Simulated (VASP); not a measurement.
## NaVS3: single point with PBEsol

Crystal: NaVS3.

```xyz
5
Lattice="4.6541 0.0000 0.0000 0.0000 4.6541 0.0000 0.0000 0.0000 4.6541" Properties=species:S:1:pos:R:3 pbc="T T T"
Na    0.0000    0.0000    0.0000
V     2.3270    2.3270    2.3270
S     2.3270    2.3270    0.0000
S     2.3270    0.0000    2.3270
S     0.0000    2.3270    2.3270
```

```
Program                : VASP 6.6.1
Task                   : single point
Functional             : PBEsol
Potentials or basis    : VASP PAW PBE potentials, release 64 (Na_pv, V_sv, S)
Cutoff                 : 500 eV
k mesh                 : 4 × 4 × 4
Occupations            : gaussian, width 0.05 eV
Spin                   : no spin polarisation
Dipole correction      : no
Further INCAR settings : ALGO = Normal; EDIFF = 1e-06; NBANDS = 27
```

```yaml
Pressure: -4.2 GPa
Band_gap_on_the_k_mesh: zero (bands 19 and 20 overlap by 1.03 eV)
```

Levels at points of the mesh, in eV from the Fermi level:
| k point | band 15 | band 16 | band 17 | band 18 | band 19 | band 20 | band 21 | band 22 | band 23 | band 24 |
| --- | --- | --- | --- | --- | --- | --- | --- | --- | --- | --- |
| (0.00, 0.00, 0.00) | -1.06 | -1.06 | -0.97 | -0.97 | -0.97 | -0.29 | -0.29 | -0.29 | 0.31 | 0.31 |
| (0.50, 0.00, 0.00) | -3.00 | -2.68 | -1.66 | -0.94 | -0.54 | -0.54 | 0.33 | 0.99 | 0.99 | 1.98 |
| (0.50, 0.50, 0.00) | -2.94 | -2.93 | -2.08 | -2.08 | 0.42 | 0.80 | 1.01 | 1.01 | 1.02 | 4.90 |
| (0.50, 0.50, 0.50) | -4.12 | -4.12 | 0.46 | 0.46 | 0.46 | 0.88 | 0.88 | 0.88 | 2.84 | 4.94 |

It took 42 s on 1 thread of Intel Xeon 8481C, on a shared host, peak memory 0.21 GiB.

Caveat: the cell stands under tension; the PAW data sets were made with another functional, which shifts forces and pressure a little; the run has no spin polarisation. With open d or f shells a metallic result of PBEsol can be an artefact of self-interaction; +U or a hybrid may open a gap.
